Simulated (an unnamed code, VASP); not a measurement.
Hg: VASP beside the unnamed code

INCAR

```
SYSTEM = Hg
PREC = Accurate
ENCUT = 520
EDIFF = 1E-6
ISMEAR = 0
SIGMA = 0.1
LREAL = .False.
LASPH = .True.
NELM = 100
ALGO = Fast
ISIF = 2
LWAVE = .False.
LCHARG = .False.
GGA = PE
NBANDS = 12
```

KPOINTS

```
Automatic mesh
0
Gamma
  16 16 16
  0 0 0
```

File POSCAR:

```
Hg
1.0
   -2.1305440330      2.1305440330      1.8282105152
    2.1305440330     -2.1305440330      1.8282105152
    2.1305440330      2.1305440330     -1.8282105152
Hg
1
Direct
    0.0000000000      0.0000000000      0.0000000000
```

Input for the unnamed code:

```yaml
crystal:
  lattice:
    - [-2.130544033, 2.130544033, 1.8282105152]
    - [2.130544033, -2.130544033, 1.8282105152]
    - [2.130544033, 2.130544033, -1.8282105152]
  atoms:
    - { symbol: Hg, position: [0.0, 0.0, 0.0] }
basis:
  ecutwfc: 420
kpoints:
  mp_grid: { grid: [16, 16, 16] }
hamiltonian:
  xc: pbe
scf:
  occupations: { method: gaussian, width: 0.1 }
output:
  forces: true
  stress: true
  eigenvalues: true
```

Alike in both runs: task single point; functional PBE; k mesh 16 × 16 × 16; occupations gaussian, width 0.1 eV; no spin polarisation.

```csv
,VASP,unnamed code
version,VASP 6.6.1,unnamed code
potentials or method,"VASP PAW PBE potentials, release 64 (Hg)","scalar-relativistic, plane waves, PAW"
plane-wave cutoff (eV),520,420
valence electrons in the cell,12,20
```

|  | VASP | unnamed code | unnamed code less VASP |
| --- | --- | --- | --- |
| gap on the k mesh at the Fermi level (eV) | none | none | - |
| pressure (GPa) | -0.4 | -0.5 | -0.04 |
| traceless stress, the component that is largest in VASP (GPa) | 0.14 | 0.13 | -0.001 |

A gap of «none» marks a metal or a gap that the smearing closes. The functional is the same, so the differences come from potentials, cutoffs and numerics. VASP's potentials hold 12 valence electrons a cell and the unnamed code's 20, so a difference there can come from the potentials and not from the codes.

Spin-orbit coupling is off throughout.

How long it took:

|  | VASP | unnamed code |
| --- | --- | --- |
| wall time | not given | 15 s |
| run on | 1 core | 1 thread |
| processor | Intel Xeon Platinum 8259CL (Skylake/Cascade Lake) | not recorded |
| launch command | `mpirun -np 1 vasp_std > vasp.out` | `dft run input.yaml --threads 1 --pin off --max-ram 1331MiB --backend cpu --events-out ev --progress --plain --runs-dir out` |

Each time is that of a single run on a host shared with other jobs, which can slow it. A run may also have computed things that aren't shown. The unnamed code was a development build.
